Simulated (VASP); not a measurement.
# Mg (P-3m1) in VASP: further runs

Mg is run at these levels: PBE; tasks: single point, relaxation of cell and atoms.

Program: VASP 6.6.1. These are calculated values, not measurements. Logs are shortened: lines on timing, memory, paths and dates and some standing lists are left out, and cuts for length are marked.

**1. The cell of the first run**

The structure is trigonal, space group P-3m1 (No. 164). Conventional cell: a = 3.101 Å, b = 3.101 Å, c = 10.070 Å, α = 90.00°, β = 90.00°, γ = 120.00°. Within 4.1 Å of Mg (site symmetry 3m) lie 9 Mg at 3.10 to 3.24 Å.

**2. Single point, PBE**

The input, INCAR:

```
SYSTEM = Mg
PREC = Accurate ; ENCUT = 520
EDIFF = 1E-7 ; ISMEAR = 0
SIGMA = 0.1 ; LREAL = .FALSE.
LASPH = .TRUE. ; NELM = 100
ALGO = Normal ; ISIF = 2
LWAVE = .FALSE. ; LCHARG = .TRUE.
GGA = PE ; LELF = .TRUE.
LVHAR = .TRUE. ; NBANDS = 9
```

The input, KPOINTS:

```
Automatic mesh
0
G
  12 12 4
  0 0 0
```

The input, POSCAR:

```
Mg
1.0
    3.1005568327      0.0000000000      0.0000000000
   -1.5502784163      2.6851609830      0.0000000000
    0.0000000000      0.0000000000     10.0696287484
Mg
2
Direct
    0.3333333333      0.6666666667      0.8657291574
    0.6666666667      0.3333333333      0.1342708426
```

Potentials or basis: VASP PAW PBE potentials, release 64 (Mg).

Command:

```console
$ cat potpaw_PBE.64/Mg/POTCAR > POTCAR
$ mpirun -np 1 vasp_std > vasp.out
```

OUTCAR:

```text
SYSTEM = Mg
   PREC = Accurate
   ENCUT = 520
   EDIFF = 1E-7
   ISMEAR = 0
   LREAL = .FALSE.
   LASPH = .TRUE.
   NELM = 100
   ISIF = 2
   GGA = PE

 ion  position               nearest neighbor table
   1  0.333  0.667  0.866-   2 3.24   2 3.24   2 3.24
   2  0.667  0.333  0.134-   1 3.24   1 3.24   1 3.24

  LATTYP: Found a hexagonal cell.
 ALAT       =     3.1005568327
 C/A-ratio  =     3.2476839780

  Lattice vectors:

 A1 = (   3.1005568327,   0.0000000000,   0.0000000000)
 A2 = (  -1.5502784163,   2.6851609830,   0.0000000000)
 A3 = (   0.0000000000,   0.0000000000,  10.0696287484)

Analysis of symmetry for initial positions (statically):
=====================================================================
 Subroutine PRICEL returns:
 Original cell was already a primitive cell.

 Routine SETGRP: Setting up the symmetry group for a
 hexagonal supercell.

 Subroutine GETGRP returns: Found 12 space group operations
 (whereof 12 operations were pure point group operations)
 out of a pool of 24 trial point group operations.

The static configuration has the point symmetry D_3d.

Analysis of symmetry for dynamics (positions and initial velocities):
=====================================================================
 Subroutine PRICEL returns:
 Original cell was already a primitive cell.

 Routine SETGRP: Setting up the symmetry group for a
 hexagonal supercell.

 Subroutine GETGRP returns: Found 12 space group operations
 (whereof 12 operations were pure point group operations)
 out of a pool of 24 trial point group operations.

The dynamic configuration has the point symmetry D_3d.

 Subroutine INISYM returns: Found 12 space group operations
 (whereof 12 operations are pure point group operations),
 and found     1 'primitive' translations

----------------------------------------------------------------------------------------

                                     Primitive cell

  volume of cell :      83.8346

  direct lattice vectors                    reciprocal lattice vectors
     3.100556833  0.000000000  0.000000000     0.322522713  0.186208575  0.000000000
    -1.550278416  2.685160983  0.000000000     0.000000000  0.372417150  0.000000000
     0.000000000  0.000000000 10.069628748     0.000000000  0.000000000  0.099308527

  length of vectors
     3.100556833  3.100556833 10.069628748     0.372417150  0.372417150  0.099308527

  position of ions in fractional coordinates (direct lattice)
     0.333333333  0.666666667  0.865729157
     0.666666667  0.333333333  0.134270843

  ion indices of the primitive-cell ions
   primitive index   ion index
                 1           1
                 2           2

----------------------------------------------------------------------------------------

 KPOINTS: Automatic mesh

Automatic generation of k-mesh.
 Grid dimensions read from file:
 generate k-points for:   12   12    4

 Generating k-lattice:

  Cartesian coordinates                     Fractional coordinates (reciprocal lattice)
     0.026876893  0.015517381  0.000000000     0.083333333  0.000000000  0.000000000
     0.000000000  0.031034762  0.000000000     0.000000000  0.083333333  0.000000000
     0.000000000  0.000000000  0.024827132     0.000000000  0.000000000  0.250000000

  Length of vectors
     0.031034762  0.031034762  0.024827132

  Shift w.r.t. Gamma in fractional coordinates (k-lattice)
     0.000000000  0.000000000  0.000000000

 Subroutine IBZKPT returns following result:
 ===========================================

 Found     69 irreducible k-points:

 Following reciprocal coordinates:
            Coordinates               Weight
  0.000000  0.000000  0.000000      1.000000
  0.083333  0.000000  0.000000      6.000000
  0.166667  0.000000  0.000000      6.000000
  0.250000  0.000000  0.000000      6.000000
  0.333333  0.000000  0.000000      6.000000
  0.416667  0.000000  0.000000      6.000000
[... 16 lines left out ...]
  0.166667  0.000000  0.250000      6.000000
  0.000000  0.166667  0.250000      6.000000
 [... further k-points ...]
   k-points           NKPTS =     69   k-points in BZ     NKDIM =     69   number of bands    NBANDS=      9
   number of dos      NEDOS =    301   number of ions     NIONS =      2
   total plane-waves  NPLWV =  46080
   dimension x,y,z NGX =    24 NGY =   24 NGZ =   80
   dimension x,y,z NGXF=    48 NGYF=   48 NGZF=  160
   ions per type =               2
   NGX,Y,Z   is equivalent  to a cutoff of  12.87, 12.87, 13.21 a.u.
   NGXF,Y,Z  is equivalent  to a cutoff of  25.74, 25.74, 26.42 a.u.
 SYSTEM =  Mg
   PREC   = accura    normal or accurate (medium, high low for compatibility)
   ISTART =      0    job   : 0-new  1-cont  2-samecut
   ICHARG =      2    charge: 1-file 2-atom 10-const
   ISPIN  =      1    spin polarized calculation?
   LNONCOLLINEAR =      F non collinear calculations
   LSORBIT =      F    spin-orbit coupling
   LASPH  =      T    aspherical Exc in radial PAW
   ENCUT  =  520.0 eV  38.22 Ry    6.18 a.u.   5.76  5.76 18.72*2*pi/ulx,y,z
   NELM   =    100;   NELMIN=  2; NELMDL= -5     # of ELM steps
   EDIFF  = 0.1E-06   stopping-criterion for ELM
   LREAL  =      F    real-space projection
   EDIFFG = 0.1E-05   stopping-criterion for IOM
   NSW    =      0    number of steps for IOM
   IBRION =     -1    ionic relax: 0-MD 1-quasi-New 2-CG
   NFREE  =      0    steps in history (QN), initial steepest desc. (CG)
   ISIF   =      2    stress and relaxation
   ISYM   =      2    0-nonsym 1-usesym 2-fastsym
   POTIM  = 0.5000    time-step for ionic-motion
   TEBEG  =    0.0;   TEEND  =   0.0 temperature during run
   PSTRESS=    0.0 pullay stress
   NELECT =       4.0000    total number of electrons
   NUPDOWN=      -1.0000    fix difference up-down
   EMIN   =  10.00;   EMAX   =-10.00  energy-range for DOS
   EFERMI =   0.00;   METHOD = LEGACY
   ISMEAR =     0;   SIGMA  =   0.10  broadening in eV -4-tet -1-fermi 0-gaus
   EFERMI_NEDOS =   21; number of points for ismear=-14 and -15
   IALGO  =     38    algorithm
   IMIX   =      4    mixing-type and parameters
     AMIX     =   0.40;   BMIX     =  1.00
     AMIX_MAG =   1.60;   BMIX_MAG =  1.00
  volume/ion in A,a.u.               =      41.92       282.87
  Fermi-wavevector in a.u.,A,eV,Ry     =   0.593773  1.122068  4.796954  0.352566
  Thomas-Fermi vector in A             =   1.643100
   LORBIT       =      0    0 simple, 1 ext, 2 COOP (PROOUT), +10 PAW based schemes
   GGA     = PE    functional components
   LHFCALC =     F    Hartree Fock is set to
   AEXX    =    0.0000 exact exchange contribution
   IVDW    =     0    specifies the selected vdW correction
   LEPSILON=     F    determine dielectric tensor
   LRPA    =     F    only Hartree local field effects (RPA)
 non-spin polarized calculation
 Gauss-broadening in eV      SIGMA  =   0.10
  energy-cutoff  :      520.00
  volume of cell :       83.83
 maximum number of plane-waves:      2284
 NGX is ok and might be reduce to    24
   NGX = 11   NGY = 11   NGZ = 37

 number of electron       4.0000000 magnetization

 Free energy of the ion-electron system (eV)
  ---------------------------------------------------
  ext. energy  EPLUGINS =         0.00000000
  ---------------------------------------------------
  free energy    TOTEN  =        -2.41171567 eV

  energy without entropy =       -2.40633762  energy(sigma->0) =       -2.40902664

 E-fermi :  -0.1846     XC(G=0):  -5.8585

 val. band max:       -0.2180444925   @ k =   0.3333   0.1667   0.0000
 cond. band min:      -0.1118278206   @ k =   0.1667   0.0833   0.0000
 fundamental gap:      0.1062166719
 Fermi energy:        -0.1845920867

 k-point     1 :       0.0000    0.0000    0.0000
  band No.  band energies     occupation
      1      -6.2905      2.00000
      2      -4.0303      2.00000
      3      -1.0721      2.00000
      4       2.6029      0.00000
      5       3.3589      0.00000
      6       9.3392      0.00000
      7       9.6114      0.00000
      8      12.3655      0.00000
      9      12.3683      0.00000

 k-point     2 :       0.0833    0.0000    0.0000
  band No.  band energies     occupation
      1      -6.1458      2.00000
      2      -3.8863      2.00000
      3      -0.9349      2.00000
      4       2.7386      0.00000
      5       3.4992      0.00000
      6       9.3618      0.00000
      7       9.7244      0.00000
      8      10.2647      0.00000
      9      11.2852      0.00000

 k-point     3 :       0.1667    0.0000    0.0000
  band No.  band energies     occupation
      1      -5.7132      2.00000
      2      -3.4562      2.00000
      3      -0.5234      2.00000
      4       3.1386      0.00000
      5       3.9176      0.00000
      6       7.4609      0.00000
      7       9.2415      0.00000
      8       9.8381      0.00000
      9      10.2256      0.00000

 k-point     4 :       0.2500    0.0000    0.0000
  band No.  band energies     occupation
      1      -4.9969      2.00000
      2      -2.7464      2.00000
      3       0.1625      0.00000
      4       3.7201      0.00000
      5       4.5692      0.00000
      6       5.1462      0.00000
      7       6.9973      0.00000
      8       9.4076      0.00000
      9       9.7734      0.00000
[... 205 lines left out ...]
 k-point    22 :       0.0000    0.0833    0.2500
  band No.  band energies     occupation
      1      -6.1445      2.00000
      2      -3.8980      2.00000
      3      -0.8541      2.00000
      4       2.1047      0.00000
      5       4.4742      0.00000
      6       7.6877      0.00000
      7      10.1651      0.00000
      8      11.2857      0.00000
      9      11.5776      0.00000

 k-point    23 :       0.1667    0.0000    0.2500
  band No.  band energies     occupation
      1      -5.7119      2.00000
      2      -3.4679      2.00000
      3      -0.4437      1.99975
      4       2.5194      0.00000
      5       4.8634      0.00000
      6       7.5076      0.00000
      7       8.0498      0.00000
      8       9.3402      0.00000
      9      10.2356      0.00000

 k-point    24 :       0.0000    0.1667    0.2500
  band No.  band energies     occupation
      1      -5.7119      2.00000
      2      -3.4679      2.00000
      3      -0.4436      1.99975
      4       2.5176      0.00000
      5       4.8796      0.00000
      6       7.3259      0.00000
      7       8.2775      0.00000
      8       9.3402      0.00000
      9      10.2356      0.00000

 [... further k-points ...]

------------------------ aborting loop because EDIFF is reached ----------------------------------------

  FORCE on cell =-STRESS in cart. coord.  units (eV):
  Direction    XX          YY          ZZ          XY          YZ          ZX
  --------------------------------------------------------------------------------------
  -------------------------------------------------------------------------------------
  Total       -0.0418861     -0.0418861     -0.0218003     -0.0000000      0.0000000      0.0000000
  in kB       -0.8004925     -0.8004925     -0.4166293     -0.0000000      0.0000000      0.0000000
  external PRESSURE =      -0.6725381 kB  Pullay stress =       0.0000000 kB

 VOLUME and BASIS-vectors are now :
 -----------------------------------------------------------------------------
  energy-cutoff  :      520.00
  volume of cell :       83.83
      direct lattice vectors                 reciprocal lattice vectors
     3.100556833  0.000000000  0.000000000     0.322522713  0.186208575  0.000000000
    -1.550278416  2.685160983  0.000000000     0.000000000  0.372417150  0.000000000
     0.000000000  0.000000000 10.069628748     0.000000000  0.000000000  0.099308527

 POSITION                                       TOTAL-FORCE (eV/Angst)
 -----------------------------------------------------------------------------------
     -0.00000      1.79011      8.71757        -0.000000      0.000000      0.002423
      1.55028      0.89505      1.35206         0.000000      0.000000     -0.002423
 -----------------------------------------------------------------------------------
    total drift:                                0.000000     -0.000000     -0.000000

  FREE ENERGIE OF THE ION-ELECTRON SYSTEM (eV)
  ---------------------------------------------------
  free  energy   TOTEN  =        -2.4117156674 eV

  energy  without entropy=       -2.4063376169  energy(sigma->0) =       -2.40902664
```

It took 31 s on 1 thread of AMD EPYC 7R13 (Zen 3), shared host; peak memory 0.19 GiB.

What came out:

```
Free energy            : -2.4117 eV
Pressure               : -0.1 GPa
Band gap on the k mesh : zero (band 2 reaches 0.38 eV, above the bottom of band 3 at -1.07 eV)
```

Forces in eV/Å, atoms in the order of the input:
```
Mg   0.000  0.000  0.002
Mg   0.000  0.000 -0.002
```

**3. Relaxation of cell and atoms, PBE**

This run uses another cell than the first one, of 41.29 Å³/atom, 0.985 times its volume.

The input, INCAR:

```
PREC = Accurate
ENCUT = 600
EDIFF = 1E-7
ISMEAR = 0
SIGMA = 0.1
LREAL = False
LASPH = True
NELM = 60
ALGO = Fast
ISIF = 3
LWAVE = False
LCHARG = False
GGA = PE
IBRION = 2
NSW = 90
EDIFFG = -0.025
```

The input, KPOINTS:

```
Automatic mesh
0
Gamma
  12 12 4
```

The input, POSCAR:

```
Mg
1.0
    3.0654294321      0.0000000000      0.0000000000
   -1.5327147160      2.6547397617      0.0000000000
    0.0000000000      0.0000000000     10.1471029457
Mg
2
Direct
    0.3333333333      0.6666666667      0.8570543588
    0.6666666667      0.3333333333      0.1429456412
```

Potentials or basis: VASP PAW PBE potentials, release 64 (Mg).

Command:

```console
$ cat potpaw_PBE.64/Mg/POTCAR > POTCAR
$ mpirun -np 1 vasp_std > vasp.out
```

Wall time 96 s (1 thread of AMD EPYC 7R13 (Zen 3), shared host); peak memory 0.21 GiB.

It converged, with:

```yaml
Free_energy: -2.4127 eV
Relaxed_cell: a = 3.097 Å, b = 3.097 Å, c = 9.648 Å, α = 90.00°, β = 90.00°, γ = 120.00°
Space_group_after_relaxing_to_0.05_Å: P-3m1 (No. 164)
Energy_gained_by_relaxing: 12.2 meV/atom
Ionic_steps: 6
Pressure_after_relaxing: 0.0 GPa
Largest_force_after_relaxing: 0.010 eV/Å
Band_gap_on_the_k_mesh: zero (band 2 reaches 0.54 eV, above the bottom of band 3 at -0.95 eV)
```

Forces in eV/Å, atoms in the order of the input:
```
Mg   0.000  0.000 -0.010
Mg   0.000  0.000  0.010
```

Step by step:
```csv
step,energy change (eV),largest force (eV/Å),pressure (GPa),volume (Å³)
1,0.0000,0.1725,0.01,82.58
2,-0.0111,0.1486,-0.20,82.60
3,-0.0199,0.0556,-0.54,82.59
4,-0.0236,0.0411,-0.10,80.28
5,-0.0237,0.0321,-0.14,80.48
6,-0.0245,0.0096,-0.01,80.14
```

Final structure:
```cif
data_structure
_symmetry_space_group_name_H-M 'P 1'
_symmetry_Int_Tables_number 1
_cell_length_a 3.0970
_cell_length_b 3.0970
_cell_length_c 9.6480
_cell_angle_alpha 90.000
_cell_angle_beta 90.000
_cell_angle_gamma 120.000
_cell_volume 80.14
loop_
_atom_site_label
_atom_site_type_symbol
_atom_site_fract_x
_atom_site_fract_y
_atom_site_fract_z
_atom_site_occupancy
Mg1 Mg 0.33333 0.66667 0.86020 1
Mg2 Mg 0.66667 0.33333 0.13980 1
```

Levels at points of the mesh, in eV from the Fermi level:
```csv
k point,band 1,band 2,band 3,band 4,band 5,band 6
"(0.00, 0.00, 0.00)",-6.12,-3.84,-0.92,2.97,3.71,10.21
"(0.50, 0.00, 0.00)",-1.17,-0.99,1.10,1.53,3.96,4.11
"(0.00, 0.00, 0.50)",-6.12,-3.88,-0.67,1.76,6.48,6.52
"(0.50, 0.00, 0.50)",-1.16,-0.98,1.07,1.48,4.18,4.32
```
